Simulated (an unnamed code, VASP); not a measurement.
# Cr in VASP and in the unnamed code

File INCAR:

```
SYSTEM = Cr
  ALGO = Normal
  EDIFF = 1E-6
  ENCUT = 500
  GGA_COMPAT = .FALSE.
  ISIF = 2
  ISMEAR = -1
  LASPH = .TRUE.
  LCHARG = .FALSE.
  LREAL = .FALSE.
  LWAVE = .FALSE.
  NBANDS = 12
  NELM = 120
  PREC = Accurate
  SIGMA = 0.1
```

Contents of KPOINTS:

```
k-points
0
G
  16 16 16
  0 0 0
```

POSCAR

```
Cr
1.0
   -1.3942485114      1.3942485114      1.3942485114
    1.3942485114     -1.3942485114      1.3942485114
    1.3942485114      1.3942485114     -1.3942485114
Cr
1
Direct
    0.0000000000      0.0000000000      0.0000000000
```

Input for the unnamed code:

```yaml
crystal:
  lattice:
    - [-1.3942485114, 1.3942485114, 1.3942485114]
    - [1.3942485114, -1.3942485114, 1.3942485114]
    - [1.3942485114, 1.3942485114, -1.3942485114]
  atoms:
    - { symbol: Cr, position: [0.0, 0.0, 0.0] }
hamiltonian:
  xc: lda
  pseudopotentials:
    kind: paw
    paw:
      Cr: "pseudopotentials/Cr.paw"
basis:
  ecutwfc: 500
  fft_grid_basis: typed
kpoints:
  mp_grid: { grid: [16, 16, 16], shift: [0, 0, 0] }
magnetization:
  spin_polarized: false
scf:
  occupations: { method: fermi_dirac, width: 0.1 }
  lower_state_search: "off"
output:
  stress: true
```

Alike in both runs: task single point; functional LDA; k mesh 16 × 16 × 16; occupations fermi-dirac, width 0.1 eV; no spin polarisation.

|  | VASP | unnamed code |
| --- | --- | --- |
| version | VASP 6.6.1 | unnamed code |
| potentials or method | VASP PAW LDA potentials, release 64 (Cr_pv), cutoff 500 eV | plane waves (500 eV) with PAW, scalar-relativistic |
| valence electrons in the cell | 12 | 14 |

```tsv
	VASP	unnamed code	unnamed code less VASP
pressure (GPa)	0.0	0.0	+0.01
```

LDA's correlation is that of Perdew and Zunger in VASP and of Perdew and Wang (1992) in the unnamed code. VASP's potentials hold 12 valence electrons a cell and the unnamed code's 14, so a difference there can come from the potentials and not from the codes.

Cost of the runs:

|  | VASP | unnamed code |
| --- | --- | --- |
| wall time | not given | 0.94 s |
| run on | 1 core | 2 threads |
| processor | Intel Xeon 8259CL | Arm Neoverse V1 |
| launch command | `mpirun -np 1 vasp_std > vasp.out` | `dft run input.yaml --threads 2 --pin off --max-ram 5120MiB --backend cpu --events-out ev --progress --plain --runs-dir out` |

Each run was timed once on a shared host, so it is rough. A time includes anything else that the run computed. The unnamed code was a development build. These times show the scale of the cost.
